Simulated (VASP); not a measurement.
## K4As: relaxation of shape and atoms at fixed volume with PBE

Crystal: K4As.

```xyz
5
Lattice="5.8646 0.0000 0.0000 0.0000 5.8646 0.0000 0.0000 0.0000 8.7733" Properties=species:S:1:pos:R:3 pbc="T T T"
K     2.9323    0.0000    1.8548
K     0.0000    2.9323    6.9185
K     2.9323    0.0000    6.9185
K     0.0000    2.9323    1.8548
As    0.0000    0.0000    0.0000
```

| Quantity | Value |
| --- | --- |
| Program | VASP 6.6.1 |
| Task | relaxation of shape and atoms at fixed volume |
| Functional | PBE |
| Potentials or basis | VASP PAW PBE potentials, release 64 (K_sv, As) |
| Cutoff | 500 eV |
| k mesh | 8 × 8 × 6 |
| Occupations | gaussian, width 0.1 eV |
| Spin | no spin polarisation |
| Dipole correction | no |
| Further INCAR settings | ALGO = Normal; EDIFF = 1e-07; IBRION = 2; EDIFFG = -0.01; NSW = 50; ISIF = 4 |

```yaml
Energy_gained_by_relaxing: 0.8 meV/atom
Ionic_steps: 5
Pressure_after_relaxing: -0.4 GPa
Band_gap_on_the_k_mesh: zero (an odd number of electrons rules out a gap without spin polarisation)
```

The path:
| step | energy change (eV) | largest force (eV/Å) | pressure (GPa) | volume (Å³) |
| --- | --- | --- | --- | --- |
| 1 | 0.0000 | 0.0410 | -0.49 | 301.75 |
| 2 | -0.0004 | 0.0391 | -0.49 | 301.75 |
| 3 | -0.0014 | 0.0339 | -0.47 | 301.75 |
| 4 | -0.0030 | 0.0230 | -0.43 | 301.75 |
| 5 | -0.0039 | 0.0013 | -0.36 | 301.75 |

Final structure:
```
K As
1.0
     5.81972    0.00000    0.00000
     0.00000    5.81972    0.00000
     0.00000    0.00000    8.90924
K As
4 1
Direct
  0.50000 0.00000 0.20648
  0.00000 0.50000 0.79352
  0.50000 0.00000 0.79352
  0.00000 0.50000 0.20648
  0.00000 0.00000 0.00000
```

Levels at points of the mesh, in eV from the Fermi level:
```csv
k point,band 16,band 17,band 18,band 19,band 20,band 21,band 22,band 23,band 24
"(0.00, 0.00, 0.00)",-15.02,-8.86,-1.28,-1.19,-0.64,-0.64,0.88,1.23,2.81
"(0.50, 0.00, 0.00)",-15.03,-8.81,-1.47,-0.86,-0.60,0.20,0.25,1.33,1.95
"(0.50, 0.50, 0.00)",-14.97,-8.76,-1.20,-1.20,-0.52,0.58,1.27,1.39,1.50
"(0.00, 0.00, 0.50)",-15.02,-8.86,-1.63,-0.64,-0.64,-0.29,-0.13,2.13,2.33
"(0.50, 0.00, 0.50)",-15.03,-8.81,-1.39,-1.01,-0.60,-0.06,0.84,1.34,1.78
"(0.50, 0.50, 0.50)",-14.97,-8.76,-1.15,-1.15,-0.58,0.84,0.88,1.15,1.15
```

Run time: 33 min on 1 thread of Oxide Virtual Turin-like Processor (shared host), peak memory 0.61 GiB.
